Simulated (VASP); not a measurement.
Crystal: Cd.

```xyz
2
Lattice="2.9789 0.0000 0.0000 -1.4894 2.5798 0.0000 0.0000 0.0000 5.6177" Properties=species:S:1:pos:R:3 pbc="T T T"
Cd    0.0000    1.7199    1.4044
Cd    1.4894    0.8599    4.2132
```

```yaml
Program: VASP 6.6.1
Task: relaxation of cell and atoms
Functional: r2SCAN
Potentials_or_basis: VASP PAW PBE potentials, release 64 (Cd)
Cutoff: 600 eV
k_mesh: 8 × 8 × 4
Occupations: fermi-dirac, width 0.1 eV
Spin: no spin polarisation
```

At the start: pressure 1.0 GPa; volume 21.59 Å³/atom.

**Question.** Where does the relaxation end?

**Answer.** Over 10 steps the energy falls by 6.7 meV/atom; space group P6_3/mmc (No. 194, to 0.1 Å) before and after.

Step by step:
| step | energy change (eV) | largest force (eV/Å) | pressure (GPa) | volume (Å³) |
| --- | --- | --- | --- | --- |
| 1 | 0.0000 | 0.0000 | 1.01 | 43.17 |
| 2 | -0.0075 | 0.0000 | -0.46 | 44.02 |
| 3 | -0.0076 | 0.0000 | -0.54 | 44.08 |
| 4 | -0.0098 | 0.0000 | -0.30 | 43.75 |
| 5 | -0.0125 | 0.0000 | 0.34 | 43.01 |
| 6 | -0.0125 | 0.0000 | 0.55 | 42.81 |
| 7 | -0.0131 | 0.0000 | 0.25 | 42.91 |
| 8 | -0.0131 | 0.0000 | 0.24 | 42.91 |
| 9 | -0.0133 | 0.0000 | 0.04 | 43.08 |
| 10 | -0.0133 | 0.0000 | -0.04 | 43.16 |

Final structure:
```cif
data_structure
_symmetry_space_group_name_H-M 'P 1'
_symmetry_Int_Tables_number 1
_cell_length_a 3.0438
_cell_length_b 3.0438
_cell_length_c 5.3787
_cell_angle_alpha 90.000
_cell_angle_beta 90.000
_cell_angle_gamma 120.000
_cell_volume 43.16
loop_
_atom_site_label
_atom_site_type_symbol
_atom_site_fract_x
_atom_site_fract_y
_atom_site_fract_z
_atom_site_occupancy
Cd1 Cd 0.33333 0.66667 0.25000 1
Cd2 Cd 0.66667 0.33333 0.75000 1
```

Caveat: the PAW data sets were made with another functional, which shifts forces and pressure a little.

The r2SCAN cell relaxation behind this (2 atoms in its input) needed 7.9 min of wall time on one MPI rank of AMD EPYC 9R45 (Zen 5). Launch command: `mpirun -np 1 vasp_std > vasp.out`. The host was shared with other jobs, which can slow a run.
